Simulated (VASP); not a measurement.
# HgTe in VASP: notebook, part 2 of 2

VASP 6.6.1.

**4. Single point, PBEsol+D3(BJ)**

The input, INCAR:

```
PREC = Accurate
ENCUT = 500
EDIFF = 1E-6
ISMEAR = -1
SIGMA = 0.05
LREAL = F
LASPH = T
NELM = 120
ALGO = Normal
ISIF = 2
LWAVE = F
LCHARG = F
GGA = PS
IVDW = 12
NBANDS = 16
GGA_COMPAT = F
```

The input, KPOINTS:

```
Automatic mesh
0
Gamma
  3 3 3
  0.5 0.5 0.5
```

The input, POSCAR:

```
HgTe
1.0
   -3.0456030000      3.0456030000      1.5594100000
    3.0456030000     -3.0456030000      1.5594100000
    3.0456030000      3.0456030000     -1.5594100000
Hg Te
1 1
Direct
    0.2500000000      0.7500000000      0.5000000000
    0.0200000000      0.0000000000      0.0000000000
```

Potentials or basis: VASP PAW PBE potentials, release 64 (Hg, Te).

The run is started by

```sh
cat potpaw_PBE.64/Hg/POTCAR potpaw_PBE.64/Te/POTCAR > POTCAR
mpirun -np 1 vasp_std > vasp.out
```

OUTCAR:

```text
PREC = Accurate
   ENCUT = 500
   EDIFF = 1E-6
   ISMEAR = -1
   LREAL = F
   LASPH = T
   NELM = 120
   ISIF = 2
   GGA = PS
   IVDW = 12
 IVDW          = 12

 ion  position               nearest neighbor table
   1  0.250  0.750  0.500-   2 3.08   2 3.09   2 3.20   2 3.21   2 3.77
   2  0.020  0.000  0.000-   1 3.08   1 3.09   1 3.20   1 3.21   1 3.77

  LATTYP: Found a body centered tetragonal cell.
 ALAT       =     6.0912060000
 C/A-ratio  =     0.5120201156

  Lattice vectors:

 A1 = (  -3.0456030000,   3.0456030000,   1.5594100000)
 A2 = (   3.0456030000,  -3.0456030000,   1.5594100000)
 A3 = (   3.0456030000,   3.0456030000,  -1.5594100000)

Analysis of symmetry for initial positions (statically):
=====================================================================
 Subroutine PRICEL returns:
 Original cell was already a primitive cell.

 Routine SETGRP: Setting up the symmetry group for a
 body centered tetragonal supercell.

 Subroutine GETGRP returns: Found  1 space group operations
 (whereof  1 operations were pure point group operations)
[... 150 lines left out ...]

  energy without entropy =       -4.37338493  energy(sigma->0) =       -4.38283361

 E-fermi :   4.2248     XC(G=0):  -9.9911

 val. band max:        3.8347978112   @ k =   0.5000   0.5000   0.1667
 cond. band min:       4.2700288468   @ k =  -0.1667   0.5000   0.5000
 fundamental gap:      0.4352310356
 Fermi energy:         4.2247759167

 k-point     1 :       0.1667    0.1667    0.1667
  band No.  band energies     occupation
      1      -6.4935      2.00000
      2      -2.5671      2.00000
      3      -2.5054      2.00000
      4      -2.3862      2.00000
      5      -2.2278      2.00000
      6      -2.0772      2.00000
[... 243 lines left out ...]
      3      -2.1548      2.00000
      4      -1.9127      2.00000
      5      -1.9062      2.00000
      6      -1.8794      2.00000
[... 8 lines left out ...]
     15      17.6525      0.00000
     16      17.6651      0.00000

------------------------ aborting loop because EDIFF is reached ----------------------------------------

 Edisp (eV)   -0.81261

 E8    (eV) :    -0.5508

  FORCE on cell =-STRESS in cart. coord.  units (eV):
  Direction    XX          YY          ZZ          XY          YZ          ZX
  --------------------------------------------------------------------------------------
  -------------------------------------------------------------------------------------
  Total      -2.21348    -2.00747    -2.75329     0.00845     0.07909     0.06194
  in kB     -61.29423   -55.58946   -76.24223     0.23391     2.19021     1.71509
  external pressure =      -64.38 kB  Pullay stress =        0.00 kB

 VOLUME and BASIS-vectors are now :
 -----------------------------------------------------------------------------
  energy-cutoff  :      500.00
  volume of cell :       57.86
      direct lattice vectors                 reciprocal lattice vectors
    -3.045603000  3.045603000  1.559410000     0.000000000  0.164171102  0.320634086
     3.045603000 -3.045603000  1.559410000     0.164171102  0.000000000  0.320634086
     3.045603000  3.045603000 -1.559410000     0.164171102  0.164171102  0.000000000

 POSITION                                       TOTAL-FORCE (eV/Angst)
 -----------------------------------------------------------------------------------
      3.04560      0.00000      0.77970        -0.082842      0.077404     -0.000232
     -0.06091      0.06091      0.03119         0.082842     -0.077404      0.000232
 -----------------------------------------------------------------------------------
    total drift:                               -0.000006      0.000004     -0.000005

  FREE ENERGIE OF THE ION-ELECTRON SYSTEM (eV)
  ---------------------------------------------------
  free  energy   TOTEN  =        -5.2048962138 eV

  energy  without entropy=       -5.1859988589  energy(sigma->0) =       -5.19544754
```

OSZICAR:

```text
N       E                     dE             d eps       ncg     rms          rms(c)
DAV:   1     0.941185820215E+02    0.94119E+02   -0.76030E+03   448   0.938E+02
DAV:   2    -0.170291496975E+01   -0.95821E+02   -0.89327E+02   528   0.224E+02
DAV:   3    -0.454629628459E+01   -0.28434E+01   -0.28316E+01   544   0.383E+01
DAV:   4    -0.455944699998E+01   -0.13151E-01   -0.13149E-01   576   0.282E+00
DAV:   5    -0.455958840360E+01   -0.14140E-03   -0.14140E-03   544   0.289E-01    0.698E+00
DAV:   6    -0.440117348799E+01    0.15841E+00   -0.31147E-01   512   0.695E+00    0.485E+00
DAV:   7    -0.439341693507E+01    0.77566E-02   -0.46401E-02   504   0.159E+00    0.178E+00
DAV:   8    -0.439232008931E+01    0.10968E-02   -0.64244E-03   488   0.907E-01    0.158E-01
DAV:   9    -0.439227214435E+01    0.47945E-04   -0.32664E-04   568   0.182E-01    0.614E-02
DAV:  10    -0.439227940123E+01   -0.72569E-05   -0.29179E-05   504   0.455E-02    0.356E-02
DAV:  11    -0.439228236116E+01   -0.29599E-05   -0.43430E-06   560   0.142E-02    0.738E-03
DAV:  12    -0.439228228294E+01    0.78222E-07   -0.38191E-07   264   0.561E-03
   1 F= -.52048962E+01 E0= -.51954475E+01  d E =-.188974E-01
```

stdout:

```text
POSCAR found type information on POSCAR HgTe
 POSCAR found :  2 types and       2 ions
 scaLAPACK will be used
 -----------------------------------------------------------------------------
|                                                                             |
|                                                                             |
|     You enforced a specific xc type in the INCAR file but a different       |
|     I HOPE YOU KNOW WHAT YOU ARE DOING!                                     |
|                                                                             |
 -----------------------------------------------------------------------------

 LDA part: xc-table for (Slater+PW92), standard interpolation
 POSCAR, INCAR and KPOINTS ok, starting setup
 FFT: planning ... GRIDC
 FFT: planning ... GRID_SOFT
 FFT: planning ... GRID
 WAVECAR not read
 entering main loop
```

It took 37 s on 1 thread of Intel Xeon 8259CL, shared host; peak memory 0.21 GiB.

What came out:

```yaml
Free_energy: -5.2049 eV
Pressure: -6.4 GPa
Largest_force: 0.113 eV/Å
Band_gap_on_the_k_mesh: zero (band 9 reaches 4.37 eV, above the bottom of band 10 at 3.17 eV)
Dispersion_energy_per_atom: -0.406 eV
```

Forces in eV/Å, atoms in the order of the input:
```
Hg  -0.083  0.077  0.000
Te   0.083 -0.077  0.000
```

Stress tensor (GPa, compression positive):
```
-6.13  0.02  0.17
 0.02 -5.56  0.22
 0.17  0.22 -7.62
```

Caveat: the k points lie up to 0.75 Å⁻¹ apart; three body term missing; the PAW data sets were made with another functional, which shifts forces and pressure a little; spin-orbit coupling is left out, which moves the levels of the heavy elements; pairwise dispersion overbinds metals, which lowers pressure and volume.
